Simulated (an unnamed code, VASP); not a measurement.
# Two plane-wave programs on ScTi3N3

Contents of INCAR:

```
SYSTEM = ScTi3N3
PREC     = Accurate       ! precision mode
ENCUT    = 600            ! plane-wave cutoff, eV
EDIFF    = 1E-7           ! SCF threshold, eV
ISMEAR   = 0              ! smearing method
SIGMA    = 0.15           ! smearing width, eV
LREAL    = .False.        ! projectors in reciprocal space
LASPH    = .True.         ! aspherical terms in the spheres
NELM     = 150            ! most SCF steps
ALGO     = Normal         ! electronic algorithm
ISIF     = 3              ! what is computed and relaxed
LWAVE    = .False.        ! write WAVECAR
LCHARG   = .False.        ! write CHGCAR
ISPIN    = 2              ! spin polarisation
MAGMOM   = 0 1 1 1 0 0 0  ! initial moments
LORBIT   = 11             ! projections on sites
LMAXMIX  = 4              ! l up to which the mixer works
GGA      = PE             ! functional
IBRION   = 2              ! ionic algorithm
NSW      = 36             ! ionic steps
EDIFFG   = -0.08          ! ionic threshold
```

KPOINTS

```
regular mesh
0
Gamma
  3 3 3
  0 0 0
```

Contents of POSCAR:

```
ScTi3N3
1.0
    4.4000000000      0.0000000000      0.0000000000
    0.0000000000      4.4000000000      0.0000000000
    0.0000000000      0.0000000000      4.4000000000
Sc Ti N
1 3 3
Direct
    0.0000000000      0.0000000000      0.0000000000
    0.5000000000      0.0000000000      0.5000000000
    0.5000000000      0.5000000000      0.0000000000
    0.0000000000      0.5000000000      0.5000000000
    0.5000000000      0.0000000000      0.0000000000
    0.0000000000      0.5000000000      0.0000000000
    0.0000000000      0.0000000000      0.5000000000
```

Input for the unnamed code:

```yaml
crystal:
  lattice:
    - [4.4, 0.0, 0.0]
    - [0.0, 4.4, 0.0]
    - [0.0, 0.0, 4.4]
  atoms:
    - { symbol: Sc, position: [0.0, 0.0, 0.0] }
    - { symbol: Ti, position: [0.5, 0.0, 0.5], spin: 1.0 }
    - { symbol: Ti, position: [0.5, 0.5, 0.0], spin: 1.0 }
    - { symbol: Ti, position: [0.0, 0.5, 0.5], spin: 1.0 }
    - { symbol: "N", position: [0.5, 0.0, 0.0] }
    - { symbol: "N", position: [0.0, 0.5, 0.0] }
    - { symbol: "N", position: [0.0, 0.0, 0.5] }
basis:
  ecutwfc: 420
kpoints:
  mp_grid: { grid: [3, 3, 3] }
hamiltonian:
  xc: pbe
scf:
  occupations: { method: gaussian, width: 0.15 }
  lower_state_search: "off"
output:
  forces: true
  stress: true
  eigenvalues: true
  populations: true
magnetization:
  spin_polarized: true
relax:
  adjacent_minimum: "off"
  f_tol: 0.08
  max_steps: 16
  cell: { stress_tol: 0.8 }
```

Alike in both runs: task relaxation of cell and atoms; functional PBE; k mesh 3 × 3 × 3; occupations gaussian, width 0.15 eV; collinear spin.

|  | VASP | unnamed code |
| --- | --- | --- |
| version | VASP 6.6.1 | unnamed code |
| potentials or method | VASP PAW PBE potentials, release 64 (Sc_sv, Ti_sv, N) | scalar-relativistic, plane waves, PAW |
| plane-wave cutoff (eV) | 600 | 420 |
| valence electrons in the cell | 62 | 62 |

|  | VASP | unnamed code | unnamed code less VASP |
| --- | --- | --- | --- |
| gap on the k mesh at the Fermi level, each at its own relaxed structure (eV) | none | none | - |
| net moment per atom (μB) | 0.13 | 0.12 | -0.002 |
| size of the moment on the site where the two differ most (μB) | 0.22 | 0.17 | -0.051 |
| relaxed volume (Å³/atom) | 11.44 | 11.37 | -0.066 |
| relaxed length of the cell vector where the two differ most in proportion (Å) | 4.310 | 4.302 | -0.0083 |

Site moments also hang on the region over which each program counts them. A gap of «none» marks a metal or a gap that the smearing closes.

The k mesh is coarse, so the values compare programs but aren't converged.

Run times:

|  | unnamed code | VASP |
| --- | --- | --- |
| wall time | 5.6 s | not given |
| run on | 1 thread | 1 core |
| processor | Intel Xeon 6975P-C (Granite Rapids) | Intel Xeon 6975P-C (Granite Rapids) |
| launch command | `dft run input.yaml --threads 1 --pin off --max-ram 2560MiB --backend cpu --events-out ev --progress --plain --runs-dir out` | `mpirun -np 1 vasp_std > vasp.out` |

Each time is that of a single run on a shared host, so it is rough. The unnamed code's time covers its whole relaxation, of 3 steps. The unnamed code was a development build. These times show the scale of the cost.
